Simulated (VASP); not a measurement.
# WSe2 (P2_1/m) in VASP: single point with PBE+D3(BJ)

Aim: the single point of WSe2 with PBE+D3(BJ).

Everything below comes from runs of VASP 6.6.1. Logs are shortened: lines on timing, memory, paths and dates and some standing lists are left out, and cuts for length are marked.

### 1 The cell of the first run

The structure is monoclinic, space group P2_1/m (No. 11). Conventional cell: a = 3.279 Å, b = 12.789 Å, c = 3.279 Å, α = 90.00°, β = 120.00°, γ = 90.00°. Within 3.3 Å of W (site symmetry m) lie 6 Se at 2.53 to 2.54 Å and 6 W at 3.28 Å. Within 3.4 Å of Se (site symmetry 1) lie 3 W at 2.53 to 2.54 Å and 8 Se at 3.28 to 3.37 Å.

### 2 Single point, PBE+D3(BJ) (atoms displaced along a vibrational mode)

Input file INCAR:

```
  PREC = Accurate
  ENCUT = 520
  EDIFF = 1E-6
  ISMEAR = 0
  SIGMA = 0.05
  LREAL = F
  LASPH = T
  NELM = 80
  ALGO = Normal
  ISIF = 2
  LWAVE = F
  LCHARG = F
  GGA = PE
  IVDW = 12
  NBANDS = 35
```

Input file KPOINTS:

```
Automatic mesh
0
Gamma
  12 12 2
```

Input file POSCAR:

```
WSe2
1.0
    3.2790275604      0.0000000000      0.0000000000
   -1.6395137802      2.8397211670      0.0000000000
    0.0000000000      0.0000000000     12.7886113462
W Se
2 4
Direct
    0.4353777704      0.7413683792      0.2500000000
    0.5646222296      0.2586316208      0.7500000000
    0.2318561410      0.5923802061      0.6182912225
    0.7681438590      0.4076197939      0.1182912225
    0.2318561410      0.5923802061      0.8817087775
    0.7681438590      0.4076197939      0.3817087775
```

Potentials or basis: VASP PAW PBE potentials, release 64 (W_sv, Se).

Command:

```bash
$ cat potpaw_PBE.64/W_sv/POTCAR potpaw_PBE.64/Se/POTCAR > POTCAR
$ mpirun -np 1 vasp_std > vasp.out
```

OUTCAR:

```text
PREC = Accurate
   ENCUT = 520
   EDIFF = 1E-6
   ISMEAR = 0
   LREAL = F
   LASPH = T
   NELM = 80
   ISIF = 2
   GGA = PE
   IVDW = 12
 IVDW          = 12

 ion  position               nearest neighbor table
   1  0.435  0.741  0.250-   4 2.53   6 2.53   4 2.53   6 2.53   4 2.54   6 2.54
   2  0.565  0.259  0.750-   3 2.53   5 2.53   3 2.53   5 2.53   3 2.54   5 2.54
   3  0.232  0.592  0.618-   2 2.53   2 2.53   2 2.54
   4  0.768  0.408  0.118-   1 2.53   1 2.53   1 2.54
   5  0.232  0.592  0.882-   2 2.53   2 2.53   2 2.54
   6  0.768  0.408  0.382-   1 2.53   1 2.53   1 2.54

  LATTYP: Found a hexagonal cell.
 ALAT       =     3.2790275604
 C/A-ratio  =     3.9001231648

  Lattice vectors:

 A1 = (   3.2790275604,   0.0000000000,   0.0000000000)
 A2 = (  -1.6395137802,   2.8397211670,   0.0000000000)
 A3 = (   0.0000000000,   0.0000000000,  12.7886113462)

Analysis of symmetry for initial positions (statically):
=====================================================================
 Subroutine PRICEL returns:
 Original cell was already a primitive cell.

 Routine SETGRP: Setting up the symmetry group for a
 hexagonal supercell.

 Subroutine GETGRP returns: Found  4 space group operations
 (whereof  2 operations were pure point group operations)
 out of a pool of 24 trial point group operations.

The static configuration has the point symmetry S_2 .
 The point group associated with its full space group is C_2h.

Analysis of symmetry for dynamics (positions and initial velocities):
=====================================================================
 Subroutine PRICEL returns:
 Original cell was already a primitive cell.

 Routine SETGRP: Setting up the symmetry group for a
 hexagonal supercell.

 Subroutine GETGRP returns: Found  4 space group operations
 (whereof  2 operations were pure point group operations)
 out of a pool of 24 trial point group operations.

The dynamic configuration has the point symmetry S_2 .
 The point group associated with its full space group is C_2h.

 Subroutine INISYM returns: Found  4 space group operations
 (whereof  2 operations are pure point group operations),
 and found     1 'primitive' translations

----------------------------------------------------------------------------------------

                                     Primitive cell

  volume of cell :     119.0815

  direct lattice vectors                    reciprocal lattice vectors
     3.279027560  0.000000000  0.000000000     0.304968464  0.176073625  0.000000000
    -1.639513780  2.839721167  0.000000000     0.000000000  0.352147250  0.000000000
     0.000000000  0.000000000 12.788611346     0.000000000  0.000000000  0.078194573

  length of vectors
     3.279027560  3.279027560 12.788611346     0.352147250  0.352147250  0.078194573

  position of ions in fractional coordinates (direct lattice)
     0.435377770  0.741368379  0.250000000
     0.564622230  0.258631621  0.750000000
     0.231856141  0.592380206  0.618291222
     0.768143859  0.407619794  0.118291222
     0.231856141  0.592380206  0.881708778
     0.768143859  0.407619794  0.381708778

  ion indices of the primitive-cell ions
   primitive index   ion index
                 1           1
                 2           2
                 3           3
                 4           4
                 5           5
                 6           6

----------------------------------------------------------------------------------------

 KPOINTS: Automatic mesh

Automatic generation of k-mesh.
 Grid dimensions read from file:
 generate k-points for:   12   12    2

 Generating k-lattice:

  Cartesian coordinates                     Fractional coordinates (reciprocal lattice)
     0.025414039  0.014672802  0.000000000     0.083333333  0.000000000  0.000000000
     0.000000000  0.029345604  0.000000000     0.000000000  0.083333333  0.000000000
     0.000000000  0.000000000  0.039097286     0.000000000  0.000000000  0.500000000

  Length of vectors
     0.029345604  0.029345604  0.039097286

  Shift w.r.t. Gamma in fractional coordinates (k-lattice)
     0.000000000  0.000000000  0.000000000

 Subroutine IBZKPT returns following result:
 ===========================================

 Found    148 irreducible k-points:

 Following reciprocal coordinates:
            Coordinates               Weight
  0.000000  0.000000  0.000000      1.000000
  0.083333  0.000000  0.000000      2.000000
  0.000000  0.083333  0.000000      2.000000
 -0.083333  0.083333  0.000000      2.000000
  0.166667  0.000000  0.000000      2.000000
  0.000000  0.166667  0.000000      2.000000
[... 16 lines left out ...]
  0.166667  0.083333  0.000000      2.000000
 -0.083333  0.250000  0.000000      2.000000
 [... further k-points ...]
   k-points           NKPTS =    148   k-points in BZ     NKDIM =    148   number of bands    NBANDS=     35
   number of dos      NEDOS =    301   number of ions     NIONS =      6
   total plane-waves  NPLWV =  55296
   dimension x,y,z NGX =    24 NGY =   24 NGZ =   96
   dimension x,y,z NGXF=    48 NGYF=   48 NGZF=  192
   ions per type =               2   4
   NGX,Y,Z   is equivalent  to a cutoff of  12.17, 12.17, 12.48 a.u.
   NGXF,Y,Z  is equivalent  to a cutoff of  24.34, 24.34, 24.96 a.u.
 SYSTEM =  unknown system
   PREC   = accura    normal or accurate (medium, high low for compatibility)
   ISTART =      0    job   : 0-new  1-cont  2-samecut
   ICHARG =      2    charge: 1-file 2-atom 10-const
   ISPIN  =      1    spin polarized calculation?
   LNONCOLLINEAR =      F non collinear calculations
   LSORBIT =      F    spin-orbit coupling
   LASPH  =      T    aspherical Exc in radial PAW
   ENCUT  =  520.0 eV  38.22 Ry    6.18 a.u.   6.10  6.10 23.78*2*pi/ulx,y,z
   NELM   =     80;   NELMIN=  2; NELMDL= -5     # of ELM steps
   EDIFF  = 0.1E-05   stopping-criterion for ELM
   LREAL  =      F    real-space projection
   EDIFFG = 0.1E-04   stopping-criterion for IOM
   NSW    =      0    number of steps for IOM
   IBRION =     -1    ionic relax: 0-MD 1-quasi-New 2-CG
   NFREE  =      0    steps in history (QN), initial steepest desc. (CG)
   ISIF   =      2    stress and relaxation
   ISYM   =      2    0-nonsym 1-usesym 2-fastsym
   POTIM  = 0.5000    time-step for ionic-motion
   TEBEG  =    0.0;   TEEND  =   0.0 temperature during run
   PSTRESS=    0.0 pullay stress
   NELECT =      52.0000    total number of electrons
   NUPDOWN=      -1.0000    fix difference up-down
   EMIN   =  10.00;   EMAX   =-10.00  energy-range for DOS
   EFERMI =   0.00;   METHOD = LEGACY
   ISMEAR =     0;   SIGMA  =   0.05  broadening in eV -4-tet -1-fermi 0-gaus
   EFERMI_NEDOS =   21; number of points for ismear=-14 and -15
   IALGO  =     38    algorithm
   IMIX   =      4    mixing-type and parameters
     AMIX     =   0.40;   BMIX     =  1.00
     AMIX_MAG =   1.60;   BMIX_MAG =  1.00
  volume/ion in A,a.u.               =      19.85       133.93
  Fermi-wavevector in a.u.,A,eV,Ry     =   1.242018  2.347074 20.988466  1.542609
  Thomas-Fermi vector in A             =   2.376391
   LORBIT       =      0    0 simple, 1 ext, 2 COOP (PROOUT), +10 PAW based schemes
   GGA     = PE    functional components
   LHFCALC =     F    Hartree Fock is set to
   AEXX    =    0.0000 exact exchange contribution
   IVDW    =    12    specifies the selected vdW correction
   LEPSILON=     F    determine dielectric tensor
   LRPA    =     F    only Hartree local field effects (RPA)
 non-spin polarized calculation
 Gauss-broadening in eV      SIGMA  =   0.05
  energy-cutoff  :      520.00
  volume of cell :      119.08
 maximum number of plane-waves:      3248
   NGX = 13   NGY = 13   NGZ = 47

 number of electron      51.9999998 magnetization

 Free energy of the ion-electron system (eV)
  ---------------------------------------------------
  ext. energy  EPLUGINS =         0.00000000
  ---------------------------------------------------
  free energy    TOTEN  =       -42.98989854 eV

  energy without entropy =      -42.98989854  energy(sigma->0) =      -42.98989854

 E-fermi :   6.8466     XC(G=0): -10.8900

 val. band max:        6.5708137512   @ k =   0.0000   0.0000   0.0000
 cond. band min:       7.4101817944   @ k =  -0.1667   0.3333   0.0000
 fundamental gap:      0.8393680432
 Fermi energy:         6.8465788126

 k-point     1 :       0.0000    0.0000    0.0000
  band No.  band energies     occupation
      1     -67.8059      2.00000
      2     -67.8059      2.00000
      3     -32.0599      2.00000
      4     -32.0598      2.00000
      5     -31.9190      2.00000
      6     -31.9190      2.00000
[... 27 lines left out ...]
     34       9.4920      0.00000
     35      11.0830      0.00000

 k-point     2 :       0.0833    0.0000    0.0000
  band No.  band energies     occupation
      1     -67.8052      2.00000
      2     -67.8052      2.00000
      3     -32.0568      2.00000
      4     -32.0568      2.00000
      5     -31.9353      2.00000
      6     -31.9353      2.00000
[... 27 lines left out ...]
     34       9.4603      0.00000
     35      11.7085      0.00000

 k-point     3 :       0.0000    0.0833    0.0000
  band No.  band energies     occupation
      1     -67.8052      2.00000
      2     -67.8052      2.00000
      3     -32.0568      2.00000
      4     -32.0567      2.00000
      5     -31.9345      2.00000
      6     -31.9345      2.00000
[... 27 lines left out ...]
     34       9.4539      0.00000
     35      11.6876      0.00000

 k-point     4 :      -0.0833    0.0833    0.0000
  band No.  band energies     occupation
      1     -67.8052      2.00000
      2     -67.8052      2.00000
      3     -32.0568      2.00000
      4     -32.0567      2.00000
      5     -31.9341      2.00000
      6     -31.9341      2.00000
[... 27 lines left out ...]
     34       9.4206      0.00000
     35      11.6963      0.00000

 k-point     5 :       0.1667    0.0000    0.0000
  band No.  band energies     occupation
      1     -67.8032      2.00000
      2     -67.8032      2.00000
      3     -32.0483      2.00000
      4     -32.0483      2.00000
      5     -31.9796      2.00000
      6     -31.9796      2.00000
[... 638 lines left out ...]
 k-point    22 :      -0.1667    0.0833    0.0000
  band No.  band energies     occupation
      1     -67.8039      2.00000
      2     -67.8038      2.00000
      3     -32.0510      2.00000
      4     -32.0510      2.00000
      5     -31.9642      2.00000
      6     -31.9642      2.00000
[... 27 lines left out ...]
     34       9.7547      0.00000
     35      12.4919      0.00000

 k-point    23 :       0.1667    0.0833    0.0000
  band No.  band energies     occupation
      1     -67.8015      2.00000
      2     -67.8015      2.00000
      3     -32.0410      2.00000
      4     -32.0409      2.00000
      5     -32.0148      2.00000
      6     -32.0148      2.00000
[... 27 lines left out ...]
     34      10.3280      0.00000
     35      13.1433      0.00000

 k-point    24 :      -0.0833    0.2500    0.0000
  band No.  band energies     occupation
      1     -67.8015      2.00000
      2     -67.8015      2.00000
      3     -32.0410      2.00000
      4     -32.0409      2.00000
      5     -32.0137      2.00000
      6     -32.0137      2.00000
[... 27 lines left out ...]
     34      10.4119      0.00000
     35      12.9730      0.00000

 [... further k-points ...]

------------------------ aborting loop because EDIFF is reached ----------------------------------------

 Edisp (eV)   -2.85299

 E8    (eV) :    -1.2726

  FORCE on cell =-STRESS in cart. coord.  units (eV):
  Direction    XX          YY          ZZ          XY          YZ          ZX
  --------------------------------------------------------------------------------------
  -------------------------------------------------------------------------------------
  Total       0.40065     0.19995     1.09374     0.01180     0.00000     0.00000
  in kB       5.39058     2.69026    14.71569     0.15880     0.00000     0.00000
  external pressure =        7.60 kB  Pullay stress =        0.00 kB

 VOLUME and BASIS-vectors are now :
 -----------------------------------------------------------------------------
  energy-cutoff  :      520.00
  volume of cell :      119.08
      direct lattice vectors                 reciprocal lattice vectors
     3.279027560  0.000000000  0.000000000     0.304968464  0.176073625  0.000000000
    -1.639513780  2.839721167  0.000000000     0.000000000  0.352147250  0.000000000
     0.000000000  0.000000000 12.788611346     0.000000000  0.000000000  0.078194573

 POSITION                                       TOTAL-FORCE (eV/Angst)
 -----------------------------------------------------------------------------------
      0.21213      2.10528      3.19715        -0.111164     -0.086267      0.000000
      1.42738      0.73444      9.59146         0.111164      0.086267      0.000000
     -0.21095      1.68219      7.90709         0.076277      0.033126      0.052685
      1.85047      1.15753      1.51278        -0.076277     -0.033126      0.052685
     -0.21095      1.68219     11.27583         0.076277      0.033126     -0.052685
      1.85047      1.15753      4.88153        -0.076277     -0.033126     -0.052685
 -----------------------------------------------------------------------------------
    total drift:                                0.000000      0.000000      0.000000

  FREE ENERGIE OF THE ION-ELECTRON SYSTEM (eV)
  ---------------------------------------------------
  free  energy   TOTEN  =       -45.8428868076 eV

  energy  without entropy=      -45.8428868076  energy(sigma->0) =      -45.84288681
```

It took 7.7 min on 1 thread of AMD EPYC 7R13, shared host; peak memory 0.6 GiB.

What came out:

* Free energy: -45.8429 eV
* Pressure: 0.8 GPa
* Largest force: 0.141 eV/Å
* Band gap on the k mesh: 0.84 eV (least direct gap 1.58 eV)
* Dispersion energy per atom: -0.475 eV

Forces on the atoms (eV/Å):
```
W   -0.111 -0.086  0.000
W    0.111  0.086  0.000
Se   0.076  0.033  0.053
Se  -0.076 -0.033  0.053
Se   0.076  0.033 -0.053
Se  -0.076 -0.033 -0.053
```

Caveat: the cell differs from its parent crystal (atoms displaced along a vibrational mode); spin-orbit coupling is left out, which moves the levels of the heavy elements. A k mesh can miss the band edges.
